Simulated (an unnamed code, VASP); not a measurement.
Te in VASP and in the unnamed code

INCAR

```
SYSTEM = Te
ALGO = Normal ; EDIFF = 1E-7
ENCUT = 520 ; GGA = PS
ISIF = 2 ; ISMEAR = 0
LASPH = .TRUE. ; LCHARG = .FALSE.
LREAL = .FALSE. ; LWAVE = .FALSE.
NBANDS = 13 ; NELM = 100
PREC = Accurate ; SIGMA = 0.15
```

KPOINTS

```
k-points
0
G
  18 18 18
  0 0 0
```

Contents of POSCAR:

```
Te
1.0
   -2.9577914636      3.8759656627      1.5351528885
    2.9577914636     -3.8759656627      1.5351528885
    2.9577914636      3.8759656627     -1.5351528885
Te
2
Direct
    0.9990709800      0.2490709800      0.7500000000
    0.0009290200      0.7509290200      0.2500000000
```

Input for the unnamed code:

```yaml
crystal:
  lattice:
    - [-2.9577914636, 3.8759656627, 1.5351528885]
    - [2.9577914636, -3.8759656627, 1.5351528885]
    - [2.9577914636, 3.8759656627, -1.5351528885]
  atoms:
    - { symbol: Te, position: [0.99907098, 0.24907098, 0.75] }
    - { symbol: Te, position: [0.00092902, 0.75092902, 0.25] }
basis:
  ecutwfc: 420
kpoints:
  mp_grid: { grid: [18, 18, 18] }
hamiltonian:
  xc: pbesol
scf:
  occupations: { method: gaussian, width: 0.15 }
output:
  forces: true
  stress: true
  eigenvalues: true
```

Alike in both runs: task single point; functional PBEsol; k mesh 18 × 18 × 18; occupations gaussian, width 0.15 eV; no spin polarisation.

|  | VASP | unnamed code |
| --- | --- | --- |
| version | VASP 6.6.1 | unnamed code |
| potentials or method | VASP PAW PBE potentials, release 64 (Te) | scalar-relativistic, plane waves, PAW |
| plane-wave cutoff (eV) | 520 | 420 |
| valence electrons in the cell | 12 | 32 |

The unnamed code gave:

- gap on the k mesh at the Fermi level (eV): none
- pressure (GPa): -1.4
- traceless stress, the component that is largest in VASP (GPa): 0.75

Q: Estimate VASP's values.

A: gap on the k mesh at the Fermi level (eV): none; pressure (GPa): -1.4; traceless stress, the component that is largest in VASP (GPa): 0.78.

VASP's potentials were made for PBE, not for PBEsol. A gap of «none» marks a metal or a gap that the smearing closes. VASP's potentials hold 12 valence electrons a cell and the unnamed code's 32, so a difference there can come from the potentials and not from the codes.

Neither program's run includes spin-orbit coupling.
